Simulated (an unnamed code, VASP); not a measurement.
**One calculation of Li4LuAl2, two programs**

```
Li Lu Al
1.0
     0.00000    3.30916    3.30916
     3.30916    0.00000    3.30916
     3.30916    3.30916    0.00000
Li Lu Al
4 1 2
Direct
  0.13568 0.13568 0.13568
  0.13568 0.13568 0.59295
  0.13568 0.59295 0.13568
  0.59295 0.13568 0.13568
  0.75000 0.75000 0.75000
  0.50000 0.50000 0.50000
  0.00000 0.00000 0.00000
```

Alike in both runs: task relaxation of cell and atoms; functional PBE; k mesh 4 × 4 × 4; occupations gaussian, width 0.1 eV; no spin polarisation.

|  | VASP | unnamed code |
| --- | --- | --- |
| version | VASP 6.6.1 | unnamed code |
| potentials or method | VASP PAW PBE potentials, release 64 (Li_sv, Lu, Al), cutoff 600 eV | scalar-relativistic, plane waves, PAW |
| valence electrons in the cell | 43 | 43 |

The unnamed code gave:

* gap on the k mesh at the Fermi level, each at its own relaxed structure (eV): none
* relaxed volume (Å³/atom): 21.48
* relaxed length of the cell vector where the two differ most in proportion (Å): 5.969

Task: What did VASP give for the same quantities?

Result: gap on the k mesh at the Fermi level, each at its own relaxed structure (eV): none; relaxed volume (Å³/atom): 19.26; relaxed length of the cell vector where the two differ most in proportion (Å): 5.755.

A gap of «none» marks a metal or a gap that the smearing closes. One of these differences is far larger than is usual between the two programs; its cause wasn't traced.

The k mesh is coarse, so the values compare programs but aren't converged. Spin-orbit coupling is off throughout. Noted on VASP's run: the cutoff is under 1.25 times that of the potentials, so the pressure is a little rough; the volume moved by over 15 %.

Cost of the runs:

- unnamed code: 70 s of wall time on 1 thread of an Arm Neoverse N1, started by `dft run input.yaml --threads 1 --pin off --max-ram 2560MiB --backend cpu --events-out ev --progress --plain --runs-dir out`.

Each run was timed once on a host shared with other jobs, which can slow it. The unnamed code's time covers its whole relaxation, of 12 steps. The unnamed code was a development build.
